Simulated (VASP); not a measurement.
# La16HO24 (a cell with a defect) in VASP: a series of runs, part 2 of 2

VASP 6.6.1.

## Step 3: Single point, PBE

Contents of INCAR:

```
SYSTEM = La16HO24
ALGO = Normal
EDIFF = 1E-6
ENCUT = 520
GGA = PE
ISIF = 2
ISMEAR = -1
LASPH = .True.
LCHARG = .True.
LELF = .True.
LREAL = Auto
LVHAR = .True.
LWAVE = .False.
NBANDS = 186
NELECT = 322.0
NELM = 80
PREC = Accurate
SIGMA = 0.01
```

Contents of KPOINTS:

```
k-points
0
Gamma
  1 1 1
  0 0 0
```

Contents of POSCAR:

```
La16HO24
1.0
    7.8811453700     -0.0000000600      0.0000000000
   -3.9405726400      6.8252721300      0.0000000000
    0.0000000000      0.0000000000     12.3757188400
La O H
16 24 1
Direct
    0.3423687406      0.1844671516      0.3726911474
    0.1846162535      0.3422887514      0.1273893772
    0.3274071469      0.1546237425      0.8693204665
    0.1546646172      0.3272688595      0.6306791236
    0.3423625945      0.6577632810      0.3727465681
    0.1667705577      0.8333330955      0.1049812885
    0.3274482025      0.6726198455      0.8693170090
    0.1667180864      0.8333119172      0.6059797016
    0.8334321038      0.1666710917      0.3949189186
    0.6578374794      0.3422905741      0.1273362421
    0.8334316143      0.1666211367      0.8940755450
    0.6727507776      0.3273119121      0.6306898024
    0.8156057315      0.6576962702      0.3726913289
    0.6577834879      0.8154785291      0.1273851092
    0.8454110500      0.6726419818      0.8693341370
    0.6727871870      0.8453881496      0.6306751425
    0.3222849145      0.1443455201      0.1853853487
    0.1446341465      0.3222751037      0.3147012323
    0.0211061549     -0.0210296356     -0.0134907117
    0.3335439366      0.1669381912      0.6709403166
    0.1670662823      0.3334493020      0.8290616216
   -0.0210359162      0.0211043166      0.5134958486
    0.3222323659      0.6778439043      0.1854827447
    0.1667538757      0.8333132352      0.3916919827
    0.0211766025      0.5420365298     -0.0134302318
    0.3335535770      0.6664930768      0.6708688444
    0.1667486297      0.8332897963      0.8017747864
   -0.0211276748      0.4577603420      0.5134771442
    0.8334285908      0.1666554268      0.1086550461
    0.6778648369      0.3222067629      0.3146114444
    0.4580585981     -0.0211431081     -0.0134541138
    0.8333942263      0.1666599450      0.6983306268
    0.6665900218      0.3334505555      0.8291376512
    0.5423342134      0.0211625655      0.5134567556
    0.8557522385      0.6778359521      0.1853920617
    0.6778407397      0.8554783426      0.3146896266
    0.5000331127      0.5000962712      0.0174714178
    0.8331094721      0.6665055594      0.6709605257
    0.6666055208      0.8329943437      0.8290410630
    0.5001738117      0.4999135767      0.4824836012
   -0.4998970638     -0.5000468826      0.2498281595
```

Potentials or basis: VASP PAW PBE potentials, release 64 (La, O, H).

The run is started by

```
cat potpaw_PBE.64/La/POTCAR potpaw_PBE.64/O/POTCAR potpaw_PBE.64/H/POTCAR > POTCAR
mpirun -np 1 vasp_gam > vasp.out
```

OUTCAR:

```text
SYSTEM = La16HO24
   EDIFF = 1E-6
   ENCUT = 520
   GGA = PE
   ISIF = 2
   ISMEAR = -1
   LASPH = .True.
   LREAL = Auto
   NELECT = 322.0
   NELM = 80
   PREC = Accurate

 ion  position               nearest neighbor table
   1  0.342  0.184  0.373-  17 2.33  24 2.41  18 2.41  30 2.41  40 2.55
   2  0.185  0.342  0.127-  18 2.33  29 2.41  17 2.41  23 2.41  37 2.55
   3  0.327  0.155  0.869-  27 2.35  33 2.37  21 2.37  20 2.46  19 2.55  31 2.55   6 3.65
   4  0.155  0.327  0.631-  32 2.35  26 2.37  20 2.37  21 2.46  22 2.55  28 2.55   9 3.65
   5  0.342  0.658  0.373-  23 2.33  24 2.41  36 2.41  18 2.41  40 2.55
   6  0.167  0.833  0.105-  17 2.34  35 2.34  23 2.34  25 2.47  31 2.47  19 2.47   3 3.65  15 3.65
                             7 3.65
   7  0.327  0.673  0.869-  27 2.35  39 2.37  21 2.37  26 2.46  31 2.55  25 2.55   6 3.65
   8  0.167  0.833  0.606-  26 2.41  38 2.41  20 2.41  27 2.42  24 2.65  22 2.81  28 2.81  34 2.81
[... 16 lines left out ...]
  22  0.979  0.021  0.513-   9 2.47   4 2.55  16 2.55   8 2.81
[... 12 lines left out ...]
  35  0.856  0.678  0.185-  13 2.33   6 2.34  10 2.41  14 2.41
  36  0.678  0.855  0.315-  14 2.33   9 2.34   5 2.41  13 2.41
  37  0.500  0.500  0.017-  14 2.55   2 2.55  10 2.55
  38  0.833  0.667  0.671-  12 2.37  16 2.37   8 2.41  15 2.46
  39  0.667  0.833  0.829-   7 2.37  15 2.37  11 2.42  16 2.46
  40  0.500  0.500  0.482-  13 2.55   1 2.55   5 2.55
  41  0.500  0.500  0.250-

  LATTYP: Found a hexagonal cell.
 ALAT       =     7.8811453700
 C/A-ratio  =     1.5702944507

  Lattice vectors:

 A1 = (   7.8811453700,  -0.0000000600,   0.0000000000)
 A2 = (  -3.9405726400,   6.8252721300,   0.0000000000)
 A3 = (   0.0000000000,   0.0000000000,  12.3757188400)

Analysis of symmetry for initial positions (statically):
=====================================================================
 Subroutine PRICEL returns:
 Original cell was already a primitive cell.

 Routine SETGRP: Setting up the symmetry group for a
 hexagonal supercell.

 Subroutine GETGRP returns: Found  1 space group operations
 (whereof  1 operations were pure point group operations)
 out of a pool of 24 trial point group operations.

The static configuration has the point symmetry C_1 .
[... 193 lines left out ...]
   LHFCALC =     F    Hartree Fock is set to
   AEXX    =    0.0000 exact exchange contribution
   IVDW    =     0    specifies the selected vdW correction
   LEPSILON=     F    determine dielectric tensor
   LRPA    =     F    only Hartree local field effects (RPA)
 non-spin polarized calculation
  energy-cutoff  :      520.00
  volume of cell :      665.70
 maximum number of plane-waves:      8979
 NGX is ok and might be reduce to    60

 number of electron     321.9999938 magnetization

 Free energy of the ion-electron system (eV)
  ---------------------------------------------------
  ext. energy  EPLUGINS =         0.00000000
  ---------------------------------------------------
  free energy    TOTEN  =      -327.42321215 eV

  energy without entropy =     -327.42321215  energy(sigma->0) =     -327.42321215

 E-fermi :   6.7581     XC(G=0): -10.4107

 val. band max:        6.4077148353   @ k =   0.0000   0.0000   0.0000
 cond. band min:       9.6922314832   @ k =   0.0000   0.0000   0.0000
 fundamental gap:      3.2845166479
 Fermi energy:         6.7580841306

 k-point     1 :       0.0000    0.0000    0.0000
  band No.  band energies     occupation
      1     -24.1061      2.00000
      2     -23.9816      2.00000
      3     -23.9542      2.00000
      4     -23.9537      2.00000
      5     -23.9174      2.00000
      6     -23.8931      2.00000
[... 165 lines left out ...]
    172      10.5503      0.00000
    173      10.5517      0.00000
 [bands above 173 left out]

------------------------ aborting loop because EDIFF is reached ----------------------------------------

  FORCE on cell =-STRESS in cart. coord.  units (eV):
  Direction    XX          YY          ZZ          XY          YZ          ZX
  --------------------------------------------------------------------------------------
  -------------------------------------------------------------------------------------
  Total       23.3351067     23.3616897     23.5760475      0.0216312      0.0104537     -0.0169181
  in kB       56.1617500     56.2257284     56.7416339      0.0520608      0.0251594     -0.0407177
  external PRESSURE =      56.3763708 kB  Pullay stress =       0.0000000 kB

 VOLUME and BASIS-vectors are now :
 -----------------------------------------------------------------------------
  energy-cutoff  :      520.00
  volume of cell :      665.70
      direct lattice vectors                 reciprocal lattice vectors
     7.881145370 -0.000000060  0.000000000     0.126885111  0.073257152  0.000000000
    -3.940572640  6.825272130  0.000000000     0.000000001  0.146514305  0.000000000
     0.000000000  0.000000000 12.375718840     0.000000000  0.000000000  0.080803387

 POSITION                                       TOTAL-FORCE (eV/Angst)
 -----------------------------------------------------------------------------------
      1.97135      1.25904      4.61232         0.000385      0.006173     -0.015984
      0.10617      2.33621      1.57654         0.005061      0.003826      0.015994
      1.97104      1.05535     10.75847        -0.000841     -0.005610     -0.017342
     -0.07069      2.23370      7.80511        -0.005094     -0.002676      0.018467
      0.10625      4.48941      4.61301         0.005106     -0.003531     -0.016602
     -1.96947      5.68773      1.29922        -0.000244     -0.001447      0.004252
[... 33 lines left out ...]
      1.97200      3.41205      5.97108         0.001206     -0.000359     -0.005784
      1.97128      3.41232      3.09180        -0.000439      0.000839      0.001070
 -----------------------------------------------------------------------------------
    total drift:                               -0.000853      0.002112     -0.005439

  FREE ENERGIE OF THE ION-ELECTRON SYSTEM (eV)
  ---------------------------------------------------
  free  energy   TOTEN  =      -327.4232121460 eV

  energy  without entropy=     -327.4232121460  energy(sigma->0) =     -327.42321215
```

OSZICAR:

```text
N       E                     dE             d eps       ncg     rms          rms(c)
DAV:   1     0.688608753831E+04    0.68861E+04   -0.11935E+05   388   0.316E+03
DAV:   2     0.318315367994E+04   -0.37029E+04   -0.35169E+04   444   0.822E+02
DAV:   3     0.111506212613E+04   -0.20681E+04   -0.20209E+04   532   0.419E+02
[... 13 lines left out ...]
DAV:  17    -0.327423203985E+03    0.13307E-04   -0.61673E-04   744   0.932E-02    0.427E-02
DAV:  18    -0.327423204965E+03   -0.97975E-06   -0.27942E-04   736   0.672E-02    0.127E-02
DAV:  19    -0.327423209700E+03   -0.47349E-05   -0.67465E-05   704   0.303E-02    0.103E-02
DAV:  20    -0.327423211856E+03   -0.21569E-05   -0.18308E-05   440   0.194E-02    0.630E-03
DAV:  21    -0.327423212146E+03   -0.28958E-06   -0.97715E-06   392   0.119E-02
   1 F= -.32742321E+03 E0= -.32742321E+03  d E =-.478884E-15
```

Run time: 12 min. Hardware: 1 thread of Intel Xeon Platinum 8259CL at 2.50GHz (Skylake/Cascade Lake), shared host; peak memory 0.72 GiB.

Results:

```yaml
Free_energy: -327.4232 eV
Largest_force: 0.019 eV/Å
```

Forces in eV/Å, atoms in the order of the input:
```
La   0.000  0.006 -0.016
La   0.005  0.004  0.016
La  -0.001 -0.006 -0.017
La  -0.005 -0.003  0.018
La   0.005 -0.004 -0.017
La   0.000 -0.001  0.004
La  -0.006  0.003 -0.017
La   0.000  0.000  0.016
La   0.000 -0.001 -0.003
La  -0.005  0.003  0.017
La   0.000  0.000 -0.015
La   0.006 -0.003  0.018
La  -0.005 -0.002 -0.016
La   0.000 -0.007  0.016
La   0.005  0.003 -0.018
La   0.000  0.006  0.018
O   -0.001  0.002  0.004
O    0.000 -0.001 -0.005
O    0.004 -0.002  0.008
O    0.000  0.002 -0.003
O    0.002  0.002  0.003
O   -0.003  0.002 -0.006
O    0.001 -0.001  0.002
O   -0.001  0.001 -0.005
O    0.000  0.004  0.006
O    0.002 -0.001 -0.003
O    0.003  0.000  0.003
O    0.001 -0.003 -0.007
O   -0.001  0.001  0.005
O   -0.001  0.001 -0.004
O   -0.005 -0.002  0.007
O    0.001  0.000 -0.004
O   -0.003  0.002  0.003
O    0.002  0.001 -0.006
O   -0.001 -0.001  0.004
O    0.000 -0.001 -0.005
O    0.000  0.001  0.005
O   -0.002 -0.001 -0.004
O    0.000 -0.003  0.003
O    0.001  0.000 -0.006
H    0.000  0.001  0.001
```

Levels at points of the mesh, in eV from the Fermi level:
| k point | band 158 | band 159 | band 160 | band 161 | band 162 | band 163 | band 164 | band 165 |
| --- | --- | --- | --- | --- | --- | --- | --- | --- |
| (0.00, 0.00, 0.00) | -1.05 | -1.01 | -1.01 | -0.35 | 2.93 | 2.94 | 3.34 | 3.35 |

Caveat: the k points lie up to 0.92 Å⁻¹ apart, too coarse for converged energies, forces and pressures; the cell carries a net charge on a neutralising background, which shifts energy and pressure; the cell is charged against a uniform background, so pressure and absolute levels hang on convention; spin-orbit coupling is left out, which moves the levels of the heavy elements.

## Step 4: Single point, PBE

Contents of INCAR:

```
SYSTEM = La16HO24
PREC     = Accurate       ! precision mode
ENCUT    = 520            ! plane-wave cutoff, eV
EDIFF    = 1E-6           ! SCF threshold, eV
ISMEAR   = -1             ! smearing method
SIGMA    = 0.01           ! smearing width, eV
LREAL    = Auto         
LASPH    = .True.         ! aspherical terms in the spheres
NELM     = 100            ! most SCF steps
ALGO     = Normal         ! electronic algorithm
ISIF     = 2              ! what is computed and relaxed
LWAVE    = .False.        ! write WAVECAR
LCHARG   = .False.        ! write CHGCAR
GGA      = PE             ! functional
NBANDS   = 186            ! bands
NELECT   = 322.0
```

Contents of KPOINTS:

```
Automatic mesh
0
Gamma
  1 1 1
  0 0 0
```

Contents of POSCAR:

```
La16HO24
1.0
    7.8811453700     -0.0000000600      0.0000000000
   -3.9405726400      6.8252721300      0.0000000000
    0.0000000000      0.0000000000     12.3757188400
La O H
16 24 1
Direct
    0.3151868217      0.1572142471      0.3726940681
    0.1574888403      0.3148985079      0.1273862165
    0.3452238174      0.1721884488      0.8693698636
    0.1724978121      0.3448971653      0.6307825106
    0.3331292473      0.6661463358      0.3951107053
    0.1575283272      0.8417945688      0.1274040741
    0.3331151760      0.6661417938      0.8941877351
    0.1725003365      0.8267446195      0.6307805713
    0.8420941621      0.1571552064      0.3726914824
    0.6664672141      0.3328249770      0.1050596751
    0.8270534217      0.1722095511      0.8693639650
    0.6664430564      0.3327835135      0.6059323985
    0.8421232326      0.6840984450      0.3727052190
    0.6843863475      0.8417465167      0.1273986603
    0.8270568177      0.6540255047      0.8693585511
    0.6543545838      0.8267604473      0.6307744302
    0.3552535356      0.1772452436      0.1854634086
    0.1775376143      0.3549985941      0.3146185729
   -0.0001859154     -0.0005393192      0.0177375555
    0.3327674164      0.1659571953      0.6709369458
    0.1662779466      0.3324673312      0.8292119539
   -0.0002056715     -0.0004895043      0.4824192499
    0.3331368005      0.6661558592      0.1085321198
    0.1775784132      0.8217659170      0.3146454804
   -0.0423951312      0.4783885441     -0.0133340941
    0.3331231042      0.6661360798      0.6983894925
    0.1662783963      0.8329792427      0.8291879553
    0.0419590897      0.5205316264      0.5134723148
    0.8220329596      0.1771722836      0.1854617925
    0.6664764907      0.3328100326      0.3915068743
    0.5208674826      0.0416666216     -0.0133368415
    0.8332844460      0.1659542694      0.6709514904
    0.6664521053      0.3328125233      0.8017350853
    0.4787496872     -0.0426549983      0.5134780518
    0.8221018717      0.6440278081      0.1854788421
    0.6442940504      0.8216859243      0.3146451572
    0.5208969092      0.4784064238     -0.0133281955
    0.8332891997      0.6664783416      0.6709186034
    0.6668026573      0.8329867193      0.8291934499
    0.4786852508      0.5205190300      0.5134674666
   -0.0002106726     -0.0004997603      0.2501327026
```

The run is started by

```
cat potpaw_PBE.64/La/POTCAR potpaw_PBE.64/O/POTCAR potpaw_PBE.64/H/POTCAR > POTCAR
mpirun -np 1 vasp_gam > vasp.out
```

Run time: 13 min. Hardware: 1 thread of Intel Xeon Platinum 8259CL at 2.50GHz (Skylake/Cascade Lake), shared host; peak memory 0.72 GiB.

The run converged. Its results:

| Item | Value |
| --- | --- |
| Free energy | -327.4232 eV |
| Largest force | 0.025 eV/Å |

Forces in eV/Å, atoms in the order of the input:
```
La   0.001  0.001 -0.016
La   0.000  0.001  0.019
La  -0.002  0.000 -0.014
La   0.000 -0.003  0.012
La   0.000  0.000 -0.025
La   0.001  0.000  0.018
La   0.000  0.000 -0.008
La  -0.002  0.002  0.011
La  -0.001  0.001 -0.016
La   0.000 -0.001  0.025
La   0.003 -0.002 -0.013
La   0.000 -0.001  0.006
La   0.000 -0.001 -0.017
La  -0.001  0.000  0.019
La  -0.001  0.003 -0.013
La   0.002  0.001  0.012
O    0.008  0.002 -0.003
O    0.000  0.009  0.003
O    0.000  0.002 -0.008
O   -0.001  0.000  0.000
O    0.000 -0.001  0.001
O    0.000  0.000  0.007
O    0.000  0.001 -0.003
O    0.009 -0.006  0.003
O   -0.004 -0.003 -0.005
O    0.000  0.000 -0.003
O   -0.001  0.002  0.001
O    0.006  0.003  0.004
O   -0.008  0.003 -0.003
O   -0.001  0.002  0.003
O    0.000  0.006 -0.004
O    0.001  0.001 -0.001
O    0.000 -0.001  0.004
O    0.001 -0.007  0.005
O    0.000 -0.013 -0.004
O   -0.009 -0.006  0.002
O    0.004 -0.003 -0.005
O    0.000  0.003 -0.001
O    0.000  0.002  0.002
O   -0.006  0.003  0.004
H    0.000  0.000 -0.001
```

Levels at points of the mesh, in eV from the Fermi level:
```
           k point  band 159  band 160  band 161  band 162  band 163  band 164
(0.00, 0.00, 0.00)     -1.00     -1.00     -0.34      2.94      2.94      3.35
```

Caveat: the k points lie up to 0.92 Å⁻¹ apart, too coarse for converged energies, forces and pressures; the cell carries a net charge on a neutralising background, which shifts energy and pressure; the cell is charged against a uniform background, so pressure and absolute levels hang on convention; spin-orbit coupling is left out, which moves the levels of the heavy elements.

## Step 5: Single point, PBE

Contents of INCAR:

```
PREC = Accurate
ENCUT = 520
EDIFF = 1E-6
ISMEAR = -1
SIGMA = 0.01
LREAL = Auto
LASPH = T
NELM = 60
ALGO = Normal
ISIF = 2
LWAVE = F
LCHARG = F
GGA = PE
NELECT = 322.0
NBANDS = 186
```

Contents of KPOINTS:

```
regular mesh
0
Gamma
  1 1 1
```

Contents of POSCAR:

```
La16HO24
1.0
    7.8811453700     -0.0000000600      0.0000000000
   -3.9405726400      6.8252721300      0.0000000000
    0.0000000000      0.0000000000     12.3757188400
La O H
16 24 1
Direct
    0.3420701864      0.1839706896      0.3727470751
    0.1843177684      0.3417922343      0.1274452838
    0.3271085953      0.1541271908      0.8693764087
    0.1543660226      0.3267723201      0.6307350790
    0.3420640765      0.6572668364      0.3728025062
    0.1664719800      0.8328365378      0.1050372117
    0.3271496601      0.6721233868      0.8693729341
    0.1664195589      0.8328154397      0.6060355844
    0.8331336221      0.1661746269      0.3949748748
    0.6575390258      0.3417941432      0.1273921960
    0.8331331302      0.1661246656      0.8941314960
    0.6724522356      0.3268153999      0.6307457450
    0.8153071668      0.6571997370      0.3727472367
    0.6574849962      0.8149820159      0.1274410012
    0.8451125964      0.6721455150      0.8693900645
    0.6724886352      0.8448915927      0.6307310388
    0.3219864085      0.1438490657      0.1854412685
    0.1443356494      0.3217786730      0.3147571507
    0.0208075778     -0.0215261745     -0.0134347752
    0.3332454304      0.1664417181      0.6709962554
    0.1667676929      0.3329527331      0.8291175755
   -0.0213343834      0.0206078228      0.5135517445
    0.3219338475      0.6773473543      0.1855386366
    0.1664553654      0.8328167583      0.3917479108
    0.0208780293      0.5415400193     -0.0133743342
    0.3332551107      0.6659965981      0.6709247444
    0.1664501154      0.8327933160      0.8018306757
   -0.0214261631      0.4572638188      0.5135330789
    0.8331300977      0.1661589499      0.1087109377
    0.6775663156      0.3217102555      0.3146673781
    0.4577600745     -0.0216395727     -0.0133981712
    0.8330956989      0.1661634919      0.6983865836
    0.6662914332      0.3329540561      0.8291935307
    0.5420356623      0.0206659939      0.5135127165
    0.8554537414      0.6773394472      0.1854479752
    0.6775422833      0.8549818864      0.3147455150
    0.4997345936      0.4995997178      0.0175273051
    0.8328109376      0.6660090563      0.6710164563
    0.6663069657      0.8324978011      0.8290969707
    0.4998753148      0.4994170145      0.4825394854
   -0.5001956577     -0.5005434164      0.2498840706
```

The run is started by

```
cat potpaw_PBE.64/La/POTCAR potpaw_PBE.64/O/POTCAR potpaw_PBE.64/H/POTCAR > POTCAR
mpirun -np 1 vasp_gam > vasp.out
```

Wall time 15 min (1 thread of Intel Xeon Platinum 8259CL at 2.50GHz (Skylake/Cascade Lake), shared host); peak memory 0.72 GiB.

The run converged. Its results:

* Free energy: -327.4232 eV
* Largest force: 0.019 eV/Å

Forces on the atoms (eV/Å):
```
La   0.000  0.006 -0.016
La   0.005  0.004  0.015
La  -0.001 -0.006 -0.017
La  -0.005 -0.003  0.018
La   0.005 -0.003 -0.017
La   0.000 -0.001  0.004
La  -0.005  0.003 -0.017
La   0.000 -0.001  0.016
La   0.000 -0.001 -0.003
La  -0.005  0.003  0.016
La   0.000 -0.001 -0.015
La   0.006 -0.003  0.017
La  -0.005 -0.002 -0.016
La   0.000 -0.006  0.016
La   0.005  0.004 -0.017
La   0.000  0.005  0.018
O   -0.001 -0.001  0.005
O    0.001 -0.001 -0.006
O    0.004 -0.003  0.006
O    0.000  0.004 -0.002
O    0.002  0.003  0.002
O   -0.003  0.002 -0.006
O    0.002 -0.003  0.004
O    0.000  0.003 -0.006
O    0.000  0.004  0.006
O    0.002  0.000 -0.002
O    0.001  0.000  0.004
O    0.000 -0.003 -0.006
O    0.000  0.002  0.006
O   -0.001  0.000 -0.005
O   -0.004 -0.002  0.006
O    0.001  0.000 -0.005
O   -0.003  0.004  0.002
O    0.003  0.001 -0.006
O   -0.001 -0.003  0.005
O    0.000 -0.003 -0.005
O    0.001 -0.002  0.005
O   -0.003  0.000 -0.003
O    0.000 -0.002  0.003
O   -0.001  0.000 -0.005
H    0.000  0.001  0.001
```

Levels at points of the mesh, in eV from the Fermi level:
```
           k point  band 158  band 159  band 160  band 161  band 162  band 163  band 164  band 165
(0.00, 0.00, 0.00)     -1.05     -1.00     -1.00     -0.34      2.94      2.94      3.35      3.36
```

Caveat: the k points lie up to 0.92 Å⁻¹ apart, too coarse for converged energies, forces and pressures; the cell carries a net charge on a neutralising background, which shifts energy and pressure; the cell is charged against a uniform background, so pressure and absolute levels hang on convention; spin-orbit coupling is left out, which moves the levels of the heavy elements.
